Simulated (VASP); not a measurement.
# VN (Fm-3m) in VASP: further runs

Aim: see how the results for VN move with the level of theory and the settings. Levels: PBE+U, LDA, PBEsol. Tasks: electric field gradients.

All numbers are computed with VASP 6.6.1; they aren't measurements. Logs are shortened: lines on timing, memory, paths and dates and some standing lists are left out, and cuts for length are marked.

### Step 1. The cell of the first run

Symmetry: Fm-3m, No. 225, cubic system. The conventional cell has a = 4.128 Å, b = 4.128 Å, c = 4.128 Å, α = 90.00°, β = 90.00°, γ = 90.00°. Within 2.7 Å of V (site symmetry m-3m) lie 6 N at 2.06 Å. N (site symmetry m-3m) has 6 V at 2.06 Å within 2.7 Å.

### Step 2. Electric field gradients, PBE+U, collinear spin, ferromagnetic start

INCAR reads:

```
SYSTEM = VN
PREC = Accurate
ENCUT = 520
EDIFF = 1E-8
ISMEAR = -1
SIGMA = 0.05
LREAL = .FALSE.
LASPH = .TRUE.
NELM = 200
ALGO = Normal
ISIF = 2
LWAVE = .FALSE.
LCHARG = .FALSE.
ISPIN = 2
MAGMOM = 2 0
LORBIT = 11
LMAXMIX = 4
LDAU = .TRUE.
LDAUTYPE = 2
LDAUL = 2 -1
LDAUU = 8 0
LDAUJ = 0 0
LDAUPRINT = 1
GGA = PE
LEFG = .TRUE.
NBANDS = 20
GGA_COMPAT = .FALSE.
```

KPOINTS reads:

```
regular mesh
0
G
  19 19 19
  0 0 0
```

POSCAR reads:

```
VN
1.0
    0.0000000000      2.0640000000      2.0640000000
    2.0640000000      0.0000000000      2.0640000000
    2.0640000000      2.0640000000      0.0000000000
V N
1 1
Direct
    0.0000000000      0.0000000000      0.0000000000
    0.5000000000      0.5000000000      0.5000000000
```

Potentials or basis: VASP PAW PBE potentials, release 64 (V_sv, N).

Command:

```bash
cat potpaw_PBE.64/V_sv/POTCAR potpaw_PBE.64/N/POTCAR > POTCAR
mpirun -np 1 vasp_std > vasp.out
```

OUTCAR:

```text
SYSTEM = VN
   PREC = Accurate
   ENCUT = 520
   EDIFF = 1E-8
   ISMEAR = -1
   LREAL = .FALSE.
   LASPH = .TRUE.
   NELM = 200
   ISIF = 2
   ISPIN = 2
   LORBIT = 11
   GGA = PE

 ion  position               nearest neighbor table
   1  0.000  0.000  0.000-   2 2.06   2 2.06   2 2.06   2 2.06   2 2.06   2 2.06
   2  0.500  0.500  0.500-   1 2.06   1 2.06   1 2.06   1 2.06   1 2.06   1 2.06

  LATTYP: Found a face centered cubic cell.
 ALAT       =     4.1280000000

  Lattice vectors:

 A1 = (   0.0000000000,   2.0640000000,   2.0640000000)
 A2 = (   2.0640000000,   0.0000000000,   2.0640000000)
 A3 = (   2.0640000000,   2.0640000000,   0.0000000000)

Analysis of symmetry for initial positions (statically):
=====================================================================
 Subroutine PRICEL returns:
 Original cell was already a primitive cell.

 Routine SETGRP: Setting up the symmetry group for a
 face centered cubic supercell.

 Subroutine GETGRP returns: Found 48 space group operations
 (whereof 48 operations were pure point group operations)
 out of a pool of 48 trial point group operations.

The static configuration has the point symmetry O_h .

Analysis of symmetry for dynamics (positions and initial velocities):
=====================================================================
 Subroutine PRICEL returns:
 Original cell was already a primitive cell.

 Routine SETGRP: Setting up the symmetry group for a
 face centered cubic supercell.

 Subroutine GETGRP returns: Found 48 space group operations
 (whereof 48 operations were pure point group operations)
 out of a pool of 48 trial point group operations.

The dynamic configuration has the point symmetry O_h .

Analysis of structural, dynamic, and magnetic symmetry:
=====================================================================
 Subroutine PRICEL returns:
 Original cell was already a primitive cell.

 Routine SETGRP: Setting up the symmetry group for a
 face centered cubic supercell.

 Subroutine GETGRP returns: Found 48 space group operations
 (whereof 48 operations were pure point group operations)
 out of a pool of 48 trial point group operations.

The overall configuration has the point symmetry O_h .

 Subroutine INISYM returns: Found 48 space group operations
 (whereof 48 operations are pure point group operations),
 and found     1 'primitive' translations

----------------------------------------------------------------------------------------

                                     Primitive cell

  volume of cell :      17.5857

  direct lattice vectors                    reciprocal lattice vectors
     0.000000000  2.064000000  2.064000000    -0.242248062  0.242248062  0.242248062
     2.064000000  0.000000000  2.064000000     0.242248062 -0.242248062  0.242248062
     2.064000000  2.064000000  0.000000000     0.242248062  0.242248062 -0.242248062

  length of vectors
     2.918936793  2.918936793  2.918936793     0.419585951  0.419585951  0.419585951

  position of ions in fractional coordinates (direct lattice)
     0.000000000  0.000000000  0.000000000
     0.500000000  0.500000000  0.500000000

  ion indices of the primitive-cell ions
   primitive index   ion index
                 1           1
                 2           2

----------------------------------------------------------------------------------------

 KPOINTS: regular mesh

Automatic generation of k-mesh.
 Grid dimensions read from file:
 generate k-points for:   19   19   19

 Generating k-lattice:

  Cartesian coordinates                     Fractional coordinates (reciprocal lattice)
    -0.012749898  0.012749898  0.012749898     0.052631579  0.000000000  0.000000000
     0.012749898 -0.012749898  0.012749898     0.000000000  0.052631579  0.000000000
     0.012749898  0.012749898 -0.012749898     0.000000000  0.000000000  0.052631579

  Length of vectors
     0.022083471  0.022083471  0.022083471

  Shift w.r.t. Gamma in fractional coordinates (k-lattice)
[... 57 lines left out ...]
   NFREE  =      0    steps in history (QN), initial steepest desc. (CG)
   ISIF   =      2    stress and relaxation
   ISYM   =      2    0-nonsym 1-usesym 2-fastsym
   POTIM  = 0.5000    time-step for ionic-motion
   TEBEG  =    0.0;   TEEND  =   0.0 temperature during run
   PSTRESS=    0.0 pullay stress
   NELECT =      18.0000    total number of electrons
   NUPDOWN=      -1.0000    fix difference up-down
   EMIN   =  10.00;   EMAX   =-10.00  energy-range for DOS
   EFERMI =   0.00;   METHOD = LEGACY
   ISMEAR =    -1;   SIGMA  =   0.05  broadening in eV -4-tet -1-fermi 0-gaus
   EFERMI_NEDOS =   21; number of points for ismear=-14 and -15
   IALGO  =     38    algorithm
   IMIX   =      4    mixing-type and parameters
     AMIX     =   0.40;   BMIX     =  1.00
     AMIX_MAG =   1.60;   BMIX_MAG =  1.00
  volume/ion in A,a.u.               =       8.79        59.34
  Fermi-wavevector in a.u.,A,eV,Ry     =   1.649856  3.117775 37.035385  2.722024
  Thomas-Fermi vector in A             =   2.738904
   LORBIT       =     11    0 simple, 1 ext, 2 COOP (PROOUT), +10 PAW based schemes
 LDA+U is selected, type is set to LDAUTYPE =  2
   angular momentum for each species LDAUL =     2   -1
   U (eV)           for each species LDAUU =   8.0  0.0
   J (eV)           for each species LDAUJ =   0.0  0.0
   GGA     = PE    functional components
   LHFCALC =     F    Hartree Fock is set to
   AEXX    =    0.0000 exact exchange contribution
   IVDW    =     0    specifies the selected vdW correction
   LEPSILON=     F    determine dielectric tensor
   LRPA    =     F    only Hartree local field effects (RPA)
 spin polarized calculation
  energy-cutoff  :      520.00
  volume of cell :       17.59
 maximum number of plane-waves:       495
 NGX is ok and might be reduce to    24

atom =   1  type =  1  l = 2

 onsite density matrix

spin component  1

  0.7262 -0.0000  0.0000  0.0000  0.0000
 -0.0000  0.7262  0.0000 -0.0000 -0.0000
  0.0000  0.0000  0.2311  0.0000  0.0000
  0.0000 -0.0000  0.0000  0.7262  0.0000
  0.0000 -0.0000  0.0000  0.0000  0.2311

spin component  2

  0.0423 -0.0000  0.0000 -0.0000  0.0000
 -0.0000  0.0423  0.0000 -0.0000 -0.0000
  0.0000  0.0000  0.1749  0.0000  0.0000
 -0.0000 -0.0000  0.0000  0.0423  0.0000
  0.0000 -0.0000  0.0000  0.0000  0.1749

 occupancies and eigenvectors

  o =  0.0423  v =  0.0000  0.0000  0.0000  0.0000  0.0000  1.0000  0.0003 -0.0000  0.0037 -0.0000      0.0000  0.0000  0.0000  0.0000  0.0000  0.0000  0.0000  0.0000  0.0000  0.0000
  o =  0.0423  v =  0.0000  0.0000  0.0000  0.0000  0.0000 -0.0011  0.9773 -0.0000  0.2118 -0.0000      0.0000  0.0000  0.0000  0.0000  0.0000  0.0000  0.0000  0.0000  0.0000  0.0000
  o =  0.0423  v =  0.0000  0.0000  0.0000  0.0000  0.0000  0.0036  0.2118  0.0000 -0.9773  0.0000      0.0000  0.0000  0.0000  0.0000  0.0000  0.0000  0.0000  0.0000  0.0000  0.0000
  o =  0.1749  v =  0.0000  0.0000  0.0000  0.0000  0.0000 -0.0000 -0.0000 -1.0000 -0.0000 -0.0021      0.0000  0.0000  0.0000  0.0000  0.0000  0.0000  0.0000  0.0000  0.0000  0.0000
  o =  0.1749  v =  0.0000  0.0000  0.0000  0.0000  0.0000  0.0000  0.0000 -0.0021  0.0000  1.0000      0.0000  0.0000  0.0000  0.0000  0.0000  0.0000  0.0000  0.0000  0.0000  0.0000
  o =  0.2311  v =  0.0000 -0.0000  1.0000  0.0000 -0.0034  0.0000  0.0000  0.0000  0.0000  0.0000      0.0000  0.0000  0.0000  0.0000  0.0000  0.0000  0.0000  0.0000  0.0000  0.0000
  o =  0.2311  v =  0.0000  0.0000 -0.0034  0.0000 -1.0000  0.0000  0.0000  0.0000  0.0000  0.0000      0.0000  0.0000  0.0000  0.0000  0.0000  0.0000  0.0000  0.0000  0.0000  0.0000
  o =  0.7262  v =  1.0000  0.0000  0.0000  0.0000  0.0000  0.0000  0.0000  0.0000  0.0000  0.0000      0.0000  0.0000  0.0000  0.0000  0.0000  0.0000  0.0000  0.0000  0.0000  0.0000
  o =  0.7262  v =  0.0000  0.2764  0.0000  0.9610  0.0000  0.0000  0.0000  0.0000  0.0000  0.0000      0.0000  0.0000  0.0000  0.0000  0.0000  0.0000  0.0000  0.0000  0.0000  0.0000
  o =  0.7262  v =  0.0000  0.9610  0.0000 -0.2764  0.0000  0.0000  0.0000  0.0000  0.0000  0.0000      0.0000  0.0000  0.0000  0.0000  0.0000  0.0000  0.0000  0.0000  0.0000  0.0000

 number of electron      18.0000004 magnetization       2.0000055

 Free energy of the ion-electron system (eV)
  ---------------------------------------------------
  ext. energy  EPLUGINS =         0.00000000
  ---------------------------------------------------
  free energy    TOTEN  =       -12.40292389 eV

  energy without entropy =      -12.39014416  energy(sigma->0) =      -12.39653402

 E-fermi :  10.8302     XC(G=0): -13.4367

 val. band max:       10.8263802608   @ k =   0.1579   0.1053   0.0000
 cond. band min:      10.8313993833   @ k =  -0.2105   0.2632   0.1053
 fundamental gap:      0.0050191225
 Fermi energy:        10.8301868679

 spin component 1

 k-point     1 :       0.0000    0.0000    0.0000
  band No.  band energies     occupation
      1     -54.0478      1.00000
      2     -27.7104      1.00000
      3     -27.7103      1.00000
      4     -27.7103      1.00000
      5      -5.6818      1.00000
      6       7.9631      1.00000
[... 1097 lines left out ...]
     19      36.7318      0.00000
     20      39.1758      0.00000

 [... further k-points ...]

------------------------ aborting loop because EDIFF is reached ----------------------------------------

  FORCE on cell =-STRESS in cart. coord.  units (eV):
  Direction    XX          YY          ZZ          XY          YZ          ZX
  --------------------------------------------------------------------------------------
  -------------------------------------------------------------------------------------
  Total        6.0865899      6.0865899      6.0865899      0.0000000      0.0000000      0.0000000
  in kB      554.5306424    554.5306424    554.5306424      0.0000000      0.0000000      0.0000000
  external PRESSURE =     554.5306424 kB  Pullay stress =       0.0000000 kB

 VOLUME and BASIS-vectors are now :
 -----------------------------------------------------------------------------
  energy-cutoff  :      520.00
  volume of cell :       17.59
      direct lattice vectors                 reciprocal lattice vectors
     0.000000000  2.064000000  2.064000000    -0.242248062  0.242248062  0.242248062
     2.064000000  0.000000000  2.064000000     0.242248062 -0.242248062  0.242248062
     2.064000000  2.064000000  0.000000000     0.242248062  0.242248062 -0.242248062

 POSITION                                       TOTAL-FORCE (eV/Angst)
 -----------------------------------------------------------------------------------
      0.00000      0.00000      0.00000        -0.000000     -0.000000     -0.000000
      2.06400      2.06400      2.06400         0.000000      0.000000      0.000000
 -----------------------------------------------------------------------------------
    total drift:                                0.000000     -0.000000     -0.000000

  FREE ENERGIE OF THE ION-ELECTRON SYSTEM (eV)
  ---------------------------------------------------
  free  energy   TOTEN  =       -12.4029238876 eV

  energy  without entropy=      -12.3901441567  energy(sigma->0) =      -12.39653402

 Electric field gradients (V/A^2)
---------------------------------------------------------------------
 ion       V_xx      V_yy      V_zz      V_xy      V_xz      V_yz
---------------------------------------------------------------------
   1       0.000     0.000    -0.000     0.001     0.001     0.001
   2      -0.000    -0.000    -0.000    -0.001    -0.001    -0.001
---------------------------------------------------------------------

 Electric field gradients after diagonalization (V/A^2)
 (convention: |V_zz| > |V_xx| > |V_yy|)
----------------------------------------------------------------------
 ion       V_xx      V_yy      V_zz     asymmetry (V_yy - V_xx)/ V_zz
----------------------------------------------------------------------
   1      -0.001    -0.001     0.002       0.000
   2       0.001     0.001    -0.001       0.000
----------------------------------------------------------------------

           NMR quadrupolar parameters

 Cq : quadrupolar parameter    Cq=e*Q*V_zz/h
 eta: asymmetry parameters     (V_yy - V_xx)/ V_zz
 Q  : nuclear electric quadrupole moment in mb (millibarn)
----------------------------------------------------------------------
 ion       Cq(MHz)       eta       Q (mb)
----------------------------------------------------------------------
   1       0.000       0.000       1.000
   2      -0.000       0.000       1.000
----------------------------------------------------------------------

 total charge

# of ion       s       p       d       tot
------------------------------------------
    1        2.249   6.291   3.085  11.625
    2        1.251   2.589   0.000   3.840
--------------------------------------------------
tot          3.500   8.880   3.085  15.465

 magnetization (x)

# of ion       s       p       d       tot
------------------------------------------
    1        0.007   0.002   2.154   2.163
    2       -0.017  -0.224   0.000  -0.241
--------------------------------------------------
tot         -0.010  -0.221   2.154   1.922
```

It took 5.6 min on 1 thread of Oxide Virtual Turin-like, shared host; peak memory 0.21 GiB.

What came out:

```yaml
Free_energy: -12.4029 eV
Pressure: 55.5 GPa
Band_gap_on_the_k_mesh: zero (filled and empty bands overlap)
Net_moment: 2.00 μB per cell
Site_moments: V +2.16; N -0.24 μB
Largest_electric_field_gradient_by_atom: under 0.05 V/Å² on every atom
Valence_electrons_inside_the_program's_atomic_spheres: V 11.62; N 3.84
```

Eigenvalues of the final occupation matrices:
```csv
site,spin,trace,eigenvalues
site 1 d,1,2.64,0.23 0.23 0.73 0.73 0.73
site 1 d,2,0.48,0.04 0.04 0.04 0.17 0.17
```

Caveat: the cell stands under pressure. The state reached can hang on the start; a lower one may exist.

### Step 3. Electric field gradients, LDA, collinear spin, ferromagnetic start

INCAR reads:

```
SYSTEM = VN
PREC = Accurate ; ENCUT = 520
EDIFF = 1E-8 ; ISMEAR = -1
SIGMA = 0.05 ; LREAL = .False.
LASPH = .True. ; NELM = 200
ALGO = Normal ; ISIF = 2
LWAVE = .False. ; LCHARG = .False.
ISPIN = 2 ; MAGMOM = 2 0
LORBIT = 11 ; LMAXMIX = 4
LEFG = .True. ; NBANDS = 20
GGA_COMPAT = .False.
```

KPOINTS reads:

```
Automatic mesh
0
Gamma
  19 19 19
  0 0 0
```

POSCAR is that of step 2.

Potentials or basis: VASP PAW LDA potentials, release 64 (V_sv, N).

Command:

```bash
cat potpaw_LDA.64/V_sv/POTCAR potpaw_LDA.64/N/POTCAR > POTCAR
mpirun -np 1 vasp_std > vasp.out
```

OUTCAR:

```text
SYSTEM = VN
   PREC = Accurate
   ENCUT = 520
   EDIFF = 1E-8
   ISMEAR = -1
   LREAL = .False.
   LASPH = .True.
   NELM = 200
   ISIF = 2
   ISPIN = 2
   LORBIT = 11

 ion  position               nearest neighbor table
   1  0.000  0.000  0.000-   2 2.06   2 2.06   2 2.06   2 2.06   2 2.06   2 2.06
   2  0.500  0.500  0.500-   1 2.06   1 2.06   1 2.06   1 2.06   1 2.06   1 2.06

  LATTYP: Found a face centered cubic cell.
 ALAT       =     4.1280000000

  Lattice vectors:

 A1 = (   0.0000000000,   2.0640000000,   2.0640000000)
 A2 = (   2.0640000000,   0.0000000000,   2.0640000000)
 A3 = (   2.0640000000,   2.0640000000,   0.0000000000)

Analysis of symmetry for initial positions (statically):
[... 1349 lines left out ...]
 (convention: |V_zz| > |V_xx| > |V_yy|)
----------------------------------------------------------------------
 ion       V_xx      V_yy      V_zz     asymmetry (V_yy - V_xx)/ V_zz
----------------------------------------------------------------------
   1      -0.001    -0.001     0.002       0.000
   2      -0.000    -0.000     0.001       0.000
----------------------------------------------------------------------

           NMR quadrupolar parameters

 Cq : quadrupolar parameter    Cq=e*Q*V_zz/h
 eta: asymmetry parameters     (V_yy - V_xx)/ V_zz
 Q  : nuclear electric quadrupole moment in mb (millibarn)
----------------------------------------------------------------------
 ion       Cq(MHz)       eta       Q (mb)
----------------------------------------------------------------------
   1       0.000       0.000       1.000
   2       0.000       0.000       1.000
----------------------------------------------------------------------

 total charge

# of ion       s       p       d       tot
------------------------------------------
    1        2.241   6.278   3.168  11.687
    2        1.231   2.478   0.000   3.709
--------------------------------------------------
tot          3.471   8.756   3.168  15.396

 magnetization (x)

# of ion       s       p       d       tot
------------------------------------------
    1        0.000   0.000   0.000   0.000
    2       -0.000  -0.000   0.000  -0.000
--------------------------------------------------
tot         -0.000  -0.000   0.000   0.000
```

OSZICAR:

```text
N       E                     dE             d eps       ncg     rms          rms(c)
DAV:   1     0.145450961821E+03    0.14545E+03   -0.91154E+03 17760   0.102E+03
DAV:   2    -0.212219773083E+02   -0.16667E+03   -0.15765E+03 18412   0.315E+02
DAV:   3    -0.262134574197E+02   -0.49915E+01   -0.49486E+01 19920   0.579E+01
DAV:   4    -0.262339864954E+02   -0.20529E-01   -0.20527E-01 19108   0.404E+00
DAV:   5    -0.262340960180E+02   -0.10952E-03   -0.10952E-03 19872   0.292E-01    0.311E+01
DAV:   6    -0.226421807258E+02    0.35919E+01   -0.14935E+01 22236   0.472E+01    0.100E+01
DAV:   7    -0.216555047253E+02    0.98668E+00   -0.61830E+00 19272   0.244E+01    0.991E+00
DAV:   8    -0.214726992080E+02    0.18281E+00   -0.54756E-01 18832   0.785E+00    0.208E+00
DAV:   9    -0.214694563991E+02    0.32428E-02   -0.27410E-02 18924   0.142E+00    0.819E-01
DAV:  10    -0.214679002204E+02    0.15562E-02   -0.27156E-03 19872   0.584E-01    0.322E-01
DAV:  11    -0.214668490469E+02    0.10512E-02   -0.16459E-03 19084   0.491E-01    0.131E-01
DAV:  12    -0.214668007043E+02    0.48343E-04   -0.15787E-04 19168   0.125E-01    0.508E-02
DAV:  13    -0.214667970895E+02    0.36148E-05   -0.15129E-05 18628   0.341E-02    0.161E-02
DAV:  14    -0.214667966628E+02    0.42674E-06   -0.24253E-06 20556   0.130E-02    0.370E-03
DAV:  15    -0.214667967197E+02   -0.56962E-07   -0.27512E-07 19472   0.409E-03    0.197E-03
DAV:  16    -0.214667967192E+02    0.52933E-09   -0.56181E-09 10452   0.659E-04
   1 F= -.21466797E+02 E0= -.21459461E+02  d E =-.146707E-01  mag=    -0.0000
```

Wall time 4 min (1 thread of Oxide Virtual Turin-like, shared host); peak memory 0.19 GiB.

What came out:

```
Free energy                                           : -21.4668 eV
Pressure                                              : -19.1 GPa
Band gap on the k mesh                                : zero (filled and empty bands overlap)
Net moment                                            : 0.00 μB per cell
Largest electric field gradient by atom               : under 0.05 V/Å² on every atom
Valence electrons inside the program's atomic spheres : V 11.69; N 3.71
```

Caveat: the cell stands under tension; the moments typed at the start vanished in this run. With open d or f shells a metallic result of LDA can be an artefact of self-interaction; +U or a hybrid may open a gap.

(Continued in part 2 of 2.)
